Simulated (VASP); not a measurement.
A run of VASP 6.6.1:

Contents of INCAR:

```
SYSTEM = MgTi24O48
ALGO = Normal
EDIFF = 1E-6
ENCUT = 520
GGA = CA
GGA_COMPAT = .False.
ISIF = 2
ISMEAR = -1
ISYM = 0
LASPH = .True.
LCHARG = .False.
LREAL = Auto
LWAVE = .False.
NBANDS = 331
NELECT = 576.0
NELM = 120
PREC = Accurate
SIGMA = 0.05
```

The input KPOINTS:

```
Automatic mesh
0
Gamma
  1 1 1
  0.25 0.25 0.25
```

The input POSCAR:

```
MgTi24O48
1.0
    9.1828280000      0.0000000000      0.0000000000
    0.0000000000      9.1828280000      0.0000000000
    0.0000000000      0.0000000000      8.8166120000
Ti O Mg
24 48 1
Direct
    0.9999630000      0.9940580000      0.0068450000
    0.0035210000      0.0205180000      0.3336120000
    0.9996030000      0.9935190000      0.6602010000
    0.9969350000      0.5098990000      0.0063050000
    0.9930190000      0.4828510000      0.3328950000
    0.9965970000      0.5093530000      0.6596580000
    0.4948120000      0.9830350000      0.0002860000
    0.4925140000      0.0027480000      0.3324880000
    0.4947170000      0.9832650000      0.6646680000
    0.5018400000      0.5201550000      0.0018110000
    0.5040700000      0.5005910000      0.3339830000
    0.5016970000      0.5204440000      0.6661790000
    0.2600520000      0.2566070000      0.1622400000
    0.2598850000      0.2564490000      0.5039820000
    0.2104400000      0.2462190000      0.8329730000
    0.2437620000      0.7474900000      0.1720430000
    0.2433250000      0.7471330000      0.4950530000
    0.2428580000      0.7531320000      0.8333780000
    0.7366760000      0.2469060000      0.1624700000
    0.7364830000      0.2467700000      0.5042370000
    0.7861460000      0.2572090000      0.8334870000
    0.7532130000      0.7562490000      0.1714120000
    0.7528060000      0.7558650000      0.4944220000
    0.7537010000      0.7502950000      0.8330940000
    0.1456330000      0.1548450000      0.0083120000
    0.1522500000      0.1580410000      0.3331640000
    0.1459660000      0.1544140000      0.6581270000
    0.1467520000      0.6557080000      0.9983510000
    0.1485870000      0.6537210000      0.3332820000
    0.1469730000      0.6554550000      0.6681010000
    0.6441640000      0.1644180000      0.9880520000
    0.6452620000      0.1558150000      0.3331890000
    0.6437530000      0.1644910000      0.6783360000
    0.6478980000      0.6619160000      0.0023720000
    0.6510810000      0.6561660000      0.3331160000
    0.6476510000      0.6621490000      0.6639050000
    0.3527850000      0.3388900000      0.9881040000
    0.3512710000      0.3475890000      0.3332630000
    0.3523710000      0.3389770000      0.6784080000
    0.3489000000      0.8412690000      0.0025330000
    0.3454670000      0.8472530000      0.3333410000
    0.3486610000      0.8414890000      0.6640980000
    0.8505600000      0.3490070000      0.0083290000
    0.8443010000      0.3453720000      0.3332880000
    0.8509020000      0.3485730000      0.6581410000
    0.8495570000      0.8479640000      0.9983440000
    0.8479610000      0.8496850000      0.3331720000
    0.8497710000      0.8477160000      0.6681090000
    0.1004180000      0.4067460000      0.1649200000
    0.1003310000      0.4066530000      0.5013600000
    0.0885250000      0.4028070000      0.8333690000
    0.0970610000      0.9049810000      0.1684750000
    0.0970410000      0.9050910000      0.4978830000
    0.1009050000      0.9062210000      0.8333220000
    0.5962130000      0.4066280000      0.1642820000
    0.5964080000      0.4066230000      0.5021130000
    0.6088870000      0.4240090000      0.8328560000
    0.5996320000      0.9065440000      0.1686290000
    0.5997710000      0.9064380000      0.4979960000
    0.6000640000      0.9037190000      0.8330610000
    0.4001290000      0.0967820000      0.1643390000
    0.4003330000      0.0967750000      0.5021880000
    0.3876300000      0.0793980000      0.8335940000
    0.3967680000      0.5969600000      0.1684570000
    0.3968980000      0.5968540000      0.4978230000
    0.3964410000      0.5996570000      0.8334040000
    0.8962090000      0.0967540000      0.1651100000
    0.8961150000      0.0966680000      0.5015440000
    0.9080280000      0.1006100000      0.8330960000
    0.8994990000      0.5983250000      0.1685990000
    0.8994850000      0.5984250000      0.4979870000
    0.8956090000      0.5971710000      0.8331370000
    0.4982540000      0.2517350000      0.8331950000
```

Potentials or basis: VASP PAW LDA potentials, release 64 (Ti_sv, O, Mg).

The run is started by

```console
$ cat potpaw_LDA.64/Ti_sv/POTCAR potpaw_LDA.64/O/POTCAR potpaw_LDA.64/Mg/POTCAR > POTCAR
$ mpirun -np 1 vasp_std > vasp.out
```

Hardware: 1 thread of Intel Xeon 8259CL (shared host).

Problem. Estimate the wall time of this run.

Solution. It took 2.2 h on 1 thread of Intel Xeon 8259CL, on a shared host, peak memory 0.88 GiB. Counts: scf iterations 19, k points 4.
